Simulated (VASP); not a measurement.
# HfS2: single point with PBE+D4

HfS2, a slab with vacuum:

```
S Hf
1.0
     3.66435    0.00000    0.00000
    -1.83217    3.17342    0.00000
     0.00000    0.00000   23.70000
S Hf
2 1
Direct
  0.33333 0.66667 0.32009
  0.66667 0.33333 0.44100
  0.00000 0.00000 0.38054
```

```json
{"Program": "VASP 6.6.1", "Task": "single point", "Functional": "PBE", "Dispersion": "D4", "Potentials or basis": "VASP PAW PBE potentials, release 64 (S, Hf_pv)", "Cutoff": "400 eV", "k mesh": "12 × 12 × 1", "Occupations": "gaussian, width 0.04 eV", "Spin": "no spin polarisation"}
```

```
Largest force              : 0.062 eV/Å
Band gap on the k mesh     : 1.38 eV (least direct gap 2.10 eV)
Dispersion energy per atom : -0.192 eV
```

Forces in eV/Å, atoms in the order of the input:
```
S    0.000  0.000  0.062
S    0.000  0.000 -0.062
Hf   0.000  0.000  0.000
```

Levels at points of the mesh, in eV from the valence-band top:
| k point | band 9 | band 10 | band 11 | band 12 | band 13 | band 14 |
| --- | --- | --- | --- | --- | --- | --- |
| (0.00, 0.00, 0.00) | -0.78 | 0.00 | 0.00 | 2.10 | 2.10 | 2.88 |
| (0.50, 0.00, 0.00) | -2.16 | -1.20 | -1.05 | 1.38 | 4.07 | 4.09 |

Wall time 68 s on 1 thread of Intel Xeon 8481C, on a shared host, peak memory 0.29 GiB.

Caveat: spin-orbit coupling is left out, which moves the levels of the heavy elements.
